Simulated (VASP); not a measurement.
# SnPbSe2 (R-3m) in VASP: single point with LDA

Aim: the single point of SnPbSe2 with LDA.

Everything below comes from runs of VASP 6.6.1. Logs are shortened: lines on timing, memory, paths and dates and some standing lists are left out, and cuts for length are marked.

### Step 1. The cell of the first run

The structure is trigonal, space group R-3m (No. 166). Conventional cell: a = 4.315 Å, b = 4.315 Å, c = 21.134 Å, α = 90.00°, β = 90.00°, γ = 120.00°. Within 4.0 Å of Sn (site symmetry -3m) lie 6 Se at 3.02 Å. Within 4.1 Å of Pb (site symmetry -3m) lie 6 Se at 3.08 Å. Se (site symmetry 3m) has 3 Sn at 3.02 Å and 3 Pb at 3.08 Å within 4.0 Å.

### Step 2. Single point, LDA

Contents of INCAR:

```
PREC = Accurate
ENCUT = 500
EDIFF = 1E-6
ISMEAR = 0
SIGMA = 0.01
LREAL = F
LASPH = T
NELM = 120
ALGO = Normal
ISIF = 2
LWAVE = F
LCHARG = F
NBANDS = 28
GGA_COMPAT = F
```

Contents of KPOINTS:

```
Automatic mesh
0
Gamma
  4 4 4
```

Contents of POSCAR:

```
SnPbSe2
1.0
    2.1573117000      1.2455244900      7.0447185000
   -2.1573117000      1.2455244900      7.0447185000
    0.0000000000     -2.4910489800      7.0447185000
Sn Pb Se
1 1 2
Direct
    0.5000000000      0.5000000000      0.5000000000
    0.0000000000      0.0000000000      0.0000000000
    0.7525598000      0.7525598000      0.7525598000
    0.2474402000      0.2474402000      0.2474402000
```

Potentials or basis: VASP PAW LDA potentials, release 64 (Sn_d, Pb_d, Se).

Started as:

```bash
$ cat potpaw_LDA.64/Sn_d/POTCAR potpaw_LDA.64/Pb_d/POTCAR potpaw_LDA.64/Se/POTCAR > POTCAR
$ mpirun -np 1 vasp_std > vasp.out
```

OUTCAR:

```text
PREC = Accurate
   ENCUT = 500
   EDIFF = 1E-6
   ISMEAR = 0
   LREAL = F
   LASPH = T
   NELM = 120
   ISIF = 2

 ion  position               nearest neighbor table
   1  0.500  0.500  0.500-   4 3.02   3 3.02   4 3.02   4 3.02   3 3.02   3 3.02
   2  0.000  0.000  0.000-   3 3.08   4 3.08   3 3.08   3 3.08   4 3.08   4 3.08
   3  0.753  0.753  0.753-   1 3.02   1 3.02   1 3.02   2 3.08   2 3.08   2 3.08
   4  0.247  0.247  0.247-   1 3.02   1 3.02   1 3.02   2 3.08   2 3.08   2 3.08

  LATTYP: Found a trigonal (rhomboedric) cell.
 ALAT       =     7.4721739655
 COS(alpha) =     0.8332899261

  Lattice vectors:

 A1 = (   2.1573117000,   1.2455244900,   7.0447185000)
 A2 = (  -2.1573117000,   1.2455244900,   7.0447185000)
 A3 = (   0.0000000000,  -2.4910489800,   7.0447185000)

Analysis of symmetry for initial positions (statically):
=====================================================================
 Subroutine PRICEL returns:
 Original cell was already a primitive cell.

 Routine SETGRP: Setting up the symmetry group for a
 trigonal (rhombohedral) supercell.

 Subroutine GETGRP returns: Found 12 space group operations
 (whereof 12 operations were pure point group operations)
 out of a pool of 12 trial point group operations.

The static configuration has the point symmetry D_3d.

Analysis of symmetry for dynamics (positions and initial velocities):
=====================================================================
 Subroutine PRICEL returns:
 Original cell was already a primitive cell.

 Routine SETGRP: Setting up the symmetry group for a
 trigonal (rhombohedral) supercell.

 Subroutine GETGRP returns: Found 12 space group operations
 (whereof 12 operations were pure point group operations)
 out of a pool of 12 trial point group operations.

The dynamic configuration has the point symmetry D_3d.

 Subroutine INISYM returns: Found 12 space group operations
 (whereof 12 operations are pure point group operations),
 and found     1 'primitive' translations

----------------------------------------------------------------------------------------

                                     Primitive cell

  volume of cell :     113.5743

  direct lattice vectors                    reciprocal lattice vectors
     2.157311700  1.245524490  7.044718500     0.231769938  0.133812436  0.047316771
    -2.157311700  1.245524490  7.044718500    -0.231769938  0.133812436  0.047316771
     0.000000000 -2.491048980  7.044718500     0.000000000 -0.267624873  0.047316771

  length of vectors
     7.472173965  7.472173965  7.472173965     0.271775550  0.271775550  0.271775550

  position of ions in fractional coordinates (direct lattice)
     0.500000000  0.500000000  0.500000000
     0.000000000  0.000000000  0.000000000
     0.752559800  0.752559800  0.752559800
     0.247440200  0.247440200  0.247440200

  ion indices of the primitive-cell ions
   primitive index   ion index
                 1           1
                 2           2
                 3           3
                 4           4

----------------------------------------------------------------------------------------

 KPOINTS: Automatic mesh

Automatic generation of k-mesh.
 Grid dimensions read from file:
 generate k-points for:    4    4    4

 Generating k-lattice:

  Cartesian coordinates                     Fractional coordinates (reciprocal lattice)
     0.057942485  0.033453109  0.011829193     0.250000000 -0.000000000  0.000000000
    -0.057942485  0.033453109  0.011829193    -0.000000000  0.250000000  0.000000000
     0.000000000 -0.066906218  0.011829193     0.000000000  0.000000000  0.250000000

  Length of vectors
     0.067943887  0.067943887  0.067943887

  Shift w.r.t. Gamma in fractional coordinates (k-lattice)
     0.000000000  0.000000000  0.000000000

 Subroutine IBZKPT returns following result:
 ===========================================

 Found     13 irreducible k-points:

 Following reciprocal coordinates:
            Coordinates               Weight
  0.000000  0.000000  0.000000      1.000000
  0.250000 -0.000000  0.000000      6.000000
  0.500000 -0.000000  0.000000      3.000000
  0.250000  0.250000 -0.000000      6.000000
  0.500000  0.250000  0.000000     12.000000
 -0.250000  0.250000  0.000000      6.000000
  0.500000  0.500000 -0.000000      3.000000
  0.250000  0.250000  0.250000      2.000000
  0.500000  0.250000  0.250000      6.000000
 -0.250000  0.250000  0.250000      6.000000
  0.500000  0.500000  0.250000      6.000000
 -0.250000  0.500000  0.250000      6.000000
  0.500000  0.500000  0.500000      1.000000
   k-points           NKPTS =     13   k-points in BZ     NKDIM =     13   number of bands    NBANDS=     28
   number of dos      NEDOS =    301   number of ions     NIONS =      4
   total plane-waves  NPLWV = 157464
   dimension x,y,z NGX =    54 NGY =   54 NGZ =   54
   dimension x,y,z NGXF=   108 NGYF=  108 NGZF=  108
   ions per type =               1   1   2
   NGX,Y,Z   is equivalent  to a cutoff of  12.01, 12.01, 12.01 a.u.
   NGXF,Y,Z  is equivalent  to a cutoff of  24.03, 24.03, 24.03 a.u.
 SYSTEM =  unknown system
   PREC   = accura    normal or accurate (medium, high low for compatibility)
   ISTART =      0    job   : 0-new  1-cont  2-samecut
   ICHARG =      2    charge: 1-file 2-atom 10-const
   ISPIN  =      1    spin polarized calculation?
   LNONCOLLINEAR =      F non collinear calculations
   LSORBIT =      F    spin-orbit coupling
   LASPH  =      T    aspherical Exc in radial PAW
   ENCUT  =  500.0 eV  36.75 Ry    6.06 a.u.  13.62 13.62 13.62*2*pi/ulx,y,z
   NELM   =    120;   NELMIN=  2; NELMDL= -5     # of ELM steps
   EDIFF  = 0.1E-05   stopping-criterion for ELM
   LREAL  =      F    real-space projection
[... 7 lines left out ...]
   TEBEG  =    0.0;   TEEND  =   0.0 temperature during run
   PSTRESS=    0.0 pullay stress
   NELECT =      40.0000    total number of electrons
   NUPDOWN=      -1.0000    fix difference up-down
   EMIN   =  10.00;   EMAX   =-10.00  energy-range for DOS
   EFERMI =   0.00;   METHOD = LEGACY
   ISMEAR =     0;   SIGMA  =   0.01  broadening in eV -4-tet -1-fermi 0-gaus
   EFERMI_NEDOS =   21; number of points for ismear=-14 and -15
   IALGO  =     38    algorithm
   IMIX   =      4    mixing-type and parameters
     AMIX     =   0.40;   BMIX     =  1.00
     AMIX_MAG =   1.60;   BMIX_MAG =  1.00
  volume/ion in A,a.u.               =      28.39       191.61
  Fermi-wavevector in a.u.,A,eV,Ry     =   1.156116  2.184743 18.185609  1.336605
  Thomas-Fermi vector in A             =   2.292739
   LORBIT       =      0    0 simple, 1 ext, 2 COOP (PROOUT), +10 PAW based schemes
   GGA     = CA    functional components
   LHFCALC =     F    Hartree Fock is set to
   AEXX    =    0.0000 exact exchange contribution
   IVDW    =     0    specifies the selected vdW correction
   LEPSILON=     F    determine dielectric tensor
   LRPA    =     F    only Hartree local field effects (RPA)
 non-spin polarized calculation
 Gauss-broadening in eV      SIGMA  =   0.01
  energy-cutoff  :      500.00
  volume of cell :      113.57
 maximum number of plane-waves:      2917
   NGX = 27   NGY = 27   NGZ = 27

 number of electron      39.9999994 magnetization

 Free energy of the ion-electron system (eV)
  ---------------------------------------------------
  ext. energy  EPLUGINS =         0.00000000
  ---------------------------------------------------
  free energy    TOTEN  =       -18.90307385 eV

  energy without entropy =      -18.90307385  energy(sigma->0) =      -18.90307385

 E-fermi :   5.0776     XC(G=0):  -9.8052

 val. band max:        5.0349962750   @ k =   0.0000   0.0000   0.0000
 cond. band min:       5.1783684331   @ k =   0.0000   0.0000   0.0000
 fundamental gap:      0.1433721581
 Fermi energy:         5.0776331064

 k-point     1 :       0.0000    0.0000    0.0000
  band No.  band energies     occupation
      1     -16.4227      2.00000
      2     -16.4227      2.00000
      3     -16.4129      2.00000
      4     -16.4099      2.00000
      5     -16.4099      2.00000
      6     -11.9158      2.00000
[... 20 lines left out ...]
     27      11.1604      0.00000
     28      11.1905      0.00000

 k-point     2 :       0.2500   -0.0000    0.0000
  band No.  band energies     occupation
      1     -16.4278      2.00000
      2     -16.4186      2.00000
      3     -16.4129      2.00000
      4     -16.4086      2.00000
      5     -16.4085      2.00000
      6     -11.9417      2.00000
[... 20 lines left out ...]
     27      10.2653      0.00000
     28      12.1359      0.00000

 k-point     3 :       0.5000   -0.0000    0.0000
  band No.  band energies     occupation
      1     -16.4339      2.00000
      2     -16.4170      2.00000
      3     -16.4152      2.00000
      4     -16.4045      2.00000
      5     -16.4042      2.00000
      6     -11.9716      2.00000
[... 20 lines left out ...]
     27      10.4107      0.00000
     28      10.7592      0.00000

 k-point     4 :       0.2500    0.2500   -0.0000
  band No.  band energies     occupation
      1     -16.4278      2.00000
      2     -16.4186      2.00000
      3     -16.4129      2.00000
      4     -16.4086      2.00000
      5     -16.4085      2.00000
      6     -11.9415      2.00000
[... 237 lines left out ...]
     27       9.8028      0.00000
     28      11.5699      0.00000

 k-point    12 :      -0.2500    0.5000    0.2500
  band No.  band energies     occupation
      1     -16.4290      2.00000
      2     -16.4209      2.00000
      3     -16.4119      2.00000
      4     -16.4088      2.00000
      5     -16.4043      2.00000
      6     -11.9518      2.00000
[... 20 lines left out ...]
     27      10.4752      0.00000
     28      10.7241      0.00000

 k-point    13 :       0.5000    0.5000    0.5000
  band No.  band energies     occupation
      1     -16.4226      2.00000
      2     -16.4226      2.00000
      3     -16.4129      2.00000
      4     -16.4099      2.00000
      5     -16.4099      2.00000
      6     -11.9158      2.00000
[... 20 lines left out ...]
     27      11.2465      0.00000
     28      11.2696      0.00000

------------------------ aborting loop because EDIFF is reached ----------------------------------------

  FORCE on cell =-STRESS in cart. coord.  units (eV):
  Direction    XX          YY          ZZ          XY          YZ          ZX
  --------------------------------------------------------------------------------------
  -------------------------------------------------------------------------------------
  Total       -2.7926477     -2.7926477     -2.7446608      0.0000000     -0.0000000      0.0000000
  in kB      -39.3955046    -39.3955045    -38.7185596      0.0000000     -0.0000000      0.0000000
  external PRESSURE =     -39.1698562 kB  Pullay stress =       0.0000000 kB

 VOLUME and BASIS-vectors are now :
 -----------------------------------------------------------------------------
  energy-cutoff  :      500.00
  volume of cell :      113.57
      direct lattice vectors                 reciprocal lattice vectors
     2.157311700  1.245524490  7.044718500     0.231769938  0.133812436  0.047316771
    -2.157311700  1.245524490  7.044718500    -0.231769938  0.133812436  0.047316771
     0.000000000 -2.491048980  7.044718500     0.000000000 -0.267624873  0.047316771

 POSITION                                       TOTAL-FORCE (eV/Angst)
 -----------------------------------------------------------------------------------
      0.00000      0.00000     10.56708         0.000000      0.000000     -0.000000
      0.00000      0.00000      0.00000        -0.000000     -0.000000     -0.000000
      0.00000      0.00000     15.90472        -0.000000     -0.000000     -0.000599
      0.00000      0.00000      5.22944        -0.000000     -0.000000      0.000599
 -----------------------------------------------------------------------------------
    total drift:                                0.000000     -0.000000      0.000000

  FREE ENERGIE OF THE ION-ELECTRON SYSTEM (eV)
  ---------------------------------------------------
  free  energy   TOTEN  =       -18.9030738498 eV

  energy  without entropy=      -18.9030738498  energy(sigma->0) =      -18.90307385
```

Wall time 93 s (1 thread of Intel Xeon 8481C, shared host); peak memory 0.31 GiB.

Results:

```
Free energy            : -18.9031 eV
Pressure               : -3.9 GPa
Band gap on the k mesh : 0.14 eV
```

Caveat: the k points lie up to 0.43 Å⁻¹ apart; spin-orbit coupling is left out, which moves the levels of the heavy elements. A k mesh can miss the band edges.
